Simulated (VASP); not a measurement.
Wanted: the native input for a VASP 6.6.1 run.

- Task: single point
- Functional: PBE
- Potentials or basis: VASP PAW PBE potentials, release 64 (Cu, O)
- Cutoff: 600 eV
- k mesh: 8 × 8 × 4
- Occupations: gaussian, width 0.05 eV
- Spin: collinear spin
- Starting moments: [0.67, 0.67, 0.0, 0.0] μB
- Hubbard terms: Cu d U = 4.0 eV
- Dipole correction: no
- Further INCAR settings: ALGO = Normal; EDIFF = 1e-06; NBANDS = 29

The structure of CuO lies in POSCAR:

```
CuO
1.0
    2.2987441138     -1.7298527708      0.0212374116
    2.2987441138      1.7298527708      0.0212374116
   -0.7885131370      0.0000000000      5.0901662070
Cu O
2 2
Direct
    0.0000000000      0.5000000000      0.0000000000
    0.5000000000      0.0000000000      0.5000000000
    0.5673458785      0.4326541215      0.2500000000
    0.4326541215      0.5673458785      0.7500000000
```

The input as run:

INCAR

```
SYSTEM = CuO
  ALGO = Normal
  EDIFF = 1E-6
  ENCUT = 600
  GGA = PE
  GGA_COMPAT = .FALSE.
  ISIF = 2
  ISMEAR = 0
  ISPIN = 2
  LASPH = .TRUE.
  LCHARG = .TRUE.
  LDAU = .TRUE.
  LDAUJ = 0 0
  LDAUL = 2 -1
  LDAUPRINT = 1
  LDAUTYPE = 2
  LDAUU = 4 0
  LELF = .TRUE.
  LMAXMIX = 4
  LORBIT = 11
  LREAL = .FALSE.
  LVHAR = .TRUE.
  LWAVE = .FALSE.
  MAGMOM = 0.67 0.67 0 0
  NBANDS = 29
  NELM = 200
  PREC = Accurate
  SIGMA = 0.05
```

KPOINTS

```
k-points
0
G
  8 8 4
  0 0 0
```

Potentials or basis: VASP PAW PBE potentials, release 64 (Cu, O).

Command:

```sh
$ cat potpaw_PBE.64/Cu/POTCAR potpaw_PBE.64/O/POTCAR > POTCAR
$ mpirun -np 1 vasp_std > vasp.out
```

It gave:

```yaml
Pressure: 6.5 GPa
Largest_force: 0.003 eV/Å
Band_gap_on_the_k_mesh: zero (filled and empty bands overlap)
Net_moment: 1.99 μB per cell
Site_moments: Cu +0.66; O +0.30 μB
Valence_electrons_inside_the_program's_atomic_spheres: Cu 9.94; O 5.00
```

Caveat: the cell stands under pressure; semilocal functionals underestimate gaps, and a narrow one can read as zero.

It took 5.2 min on 1 thread of Oxide Virtual Turin-like Processor, on a shared host, peak memory 0.25 GiB.
